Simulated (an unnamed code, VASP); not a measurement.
## SiC: VASP beside the unnamed code

Contents of INCAR:

```
PREC     = Accurate       # precision mode
ENCUT    = 520            # plane-wave cutoff, eV
EDIFF    = 1E-6           # SCF threshold, eV
ISMEAR   = 0              # smearing method
SIGMA    = 0.04           # smearing width, eV
LREAL    = F              # projectors in reciprocal space
LASPH    = T              # aspherical terms in the spheres
NELM     = 120            # most SCF steps
ALGO     = Normal         # electronic algorithm
ISIF     = 2              # what is computed and relaxed
LWAVE    = F              # write WAVECAR
LCHARG   = F              # write CHGCAR
LDIPOL   = T            
IDIPOL   = 3            
DIPOL    = 0.5 0.5 0.646
GGA      = PE             # functional
IVDW     = 12             # dispersion correction
NBANDS   = 26             # bands
GGA_COMPAT= F            
NELMDL   = -8
```

The input KPOINTS:

```
regular mesh
0
Gamma
  6 6 1
```

Contents of POSCAR:

```
SiC
1.0
    0.0000000281      6.1825495700      0.0000000000
   -5.3542450018     -3.0912747607      0.0000000000
    0.0000000000      0.0000000000     21.1000000000
Si C
4 4
Direct
    0.1666666667      0.3333333333      0.6447355503
    0.1648409645      0.8316631616      0.6447106887
    0.6654986607      0.3328197592      0.6457636939
    0.6650153177      0.8334874128      0.6447366139
    0.3321518282      0.1649535543      0.6463075337
    0.3321832684      0.6661692751      0.6458705701
    0.8333778478      0.1673537857      0.6463379917
    0.8309754466      0.6661584827      0.6463135231
```

Input for the unnamed code:

```yaml
crystal:
  lattice:
    - [2.81e-08, 6.18254957, 0.0]
    - [-5.3542450018, -3.0912747607, 0.0]
    - [0.0, 0.0, 21.1]
  atoms:
    - { symbol: Si, position: [0.1666666667, 0.3333333333, 0.6447355503] }
    - { symbol: Si, position: [0.1648409645, 0.8316631616, 0.6447106887] }
    - { symbol: Si, position: [0.6654986607, 0.3328197592, 0.6457636939] }
    - { symbol: Si, position: [0.6650153177, 0.8334874128, 0.6447366139] }
    - { symbol: C, position: [0.3321518282, 0.1649535543, 0.6463075337] }
    - { symbol: C, position: [0.3321832684, 0.6661692751, 0.6458705701] }
    - { symbol: C, position: [0.8333778478, 0.1673537857, 0.6463379917] }
    - { symbol: C, position: [0.8309754466, 0.6661584827, 0.6463135231] }
basis:
  ecutwfc: 420
kpoints:
  mp_grid: { grid: [6, 6, 1] }
hamiltonian:
  xc: pbe
  dispersion: d3bj
  pseudopotentials: { kind: paw, paw: { folder: soft_1 } }
scf:
  occupations: { method: gaussian, width: 0.04 }
  n_extra_bands: 8
  max_iter: 160
output:
  forces: true
  eigenvalues: true
  write_density: true
  write_potential: true
  elf: true
  volumetric_format: npy
efield:
  axis: 3
  dipole_correction: true
```

Alike in both runs: task single point; functional PBE; dispersion D3(BJ); k mesh 6 × 6 × 1; occupations gaussian, width 0.04 eV; no spin polarisation.

|  | VASP | unnamed code |
| --- | --- | --- |
| version | VASP 6.6.1 | unnamed code |
| potentials or method | VASP PAW PBE potentials, release 64 (Si, C) | scalar-relativistic, plane waves, PAW |
| plane-wave cutoff (eV) | 520 | 420 |
| valence electrons in the cell | 32 | 32 |

The unnamed code gave:

| Item | Value |
| --- | --- |
| gap on the k mesh at the Fermi level (eV) | 2.54 |
| least direct gap on the mesh (eV) | 2.57 |
| rms of the force components (eV/Å) | 0.104 |

Estimate VASP's values.

gap on the k mesh at the Fermi level (eV): 2.53; least direct gap on the mesh (eV): 2.56; rms of the force components (eV/Å): 0.104.

Atom by atom the forces differ by 0.001 eV/Å (rms over components).

How long it took:

- unnamed code: 12 s of wall time on 4 threads of an Intel Xeon Platinum 8259CL (Skylake/Cascade Lake), started by `dft run input.yaml --threads 4 --pin off --max-ram 10240MiB --backend cpu --events-out ev --progress --plain --runs-dir out`.

Each run was timed once on a shared host, so it is rough. A run may also have computed things that aren't shown. The unnamed code was a development build. These times show the scale of the cost.
